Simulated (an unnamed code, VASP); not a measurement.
## SiO2 in VASP and in the unnamed code

```
Si O
1.0
     4.97270    0.00000    0.00000
     0.00000    4.97270    0.00000
     0.00000    0.00000    6.78719
Si O
4 8
Direct
  0.30869 0.30869 0.00000
  0.19131 0.80869 0.25000
  0.69131 0.69131 0.50000
  0.80869 0.19131 0.75000
  0.23483 0.12172 0.18896
  0.37828 0.73483 0.43896
  0.76517 0.87828 0.68896
  0.62172 0.26517 0.93896
  0.73483 0.37828 0.56104
  0.87828 0.76517 0.31104
  0.26517 0.62172 0.06104
  0.12172 0.23483 0.81104
```

Change from the starting cell: z stretched by -2 %, ions relaxed.

Alike in both runs: functional PBE; k mesh 6 × 6 × 5; occupations fermi-dirac, width 0.02 eV; no spin polarisation.

The unnamed code relaxed the structure, and its values are those at the end. VASP's run is a single point on that final structure, the one shown.

|  | VASP | unnamed code |
| --- | --- | --- |
| version | VASP 6.6.1 | unnamed code |
| potentials or method | VASP PAW PBE potentials, release 64 (Si, O) | plane-wave PAW, scalar-relativistic |
| plane-wave cutoff (eV) | 520 | 420 |
| valence electrons in the cell | 64 | 64 |

```tsv
	VASP	unnamed code	unnamed code less VASP
gap on the k mesh at the Fermi level (eV)	5.63	5.63	0.000
pressure (GPa)	1.6	1.5	-0.13
rms of the force components (eV/Å)	0.010	0.013	+0.0026
```

The unnamed code's warnings: stress scf threshold loose.

How long it took:

|  | VASP | unnamed code |
| --- | --- | --- |
| wall time | not given | 23 s |
| run on | 1 core | 4 threads |
| processor | Intel Xeon Platinum 8488C (Sapphire Rapids) | Arm Neoverse V1 |
| launch command | `mpirun -np 1 vasp_std > vasp.out` | `dft run input.yaml --threads 4 --pin off --max-ram 8192MiB --backend cpu --events-out ev --progress --plain --runs-dir out` |

Each time is that of a single run on a host shared with other jobs, which can slow it. The unnamed code's time covers its whole relaxation, of 4 steps. The unnamed code was a development build. These times show the scale of the cost.
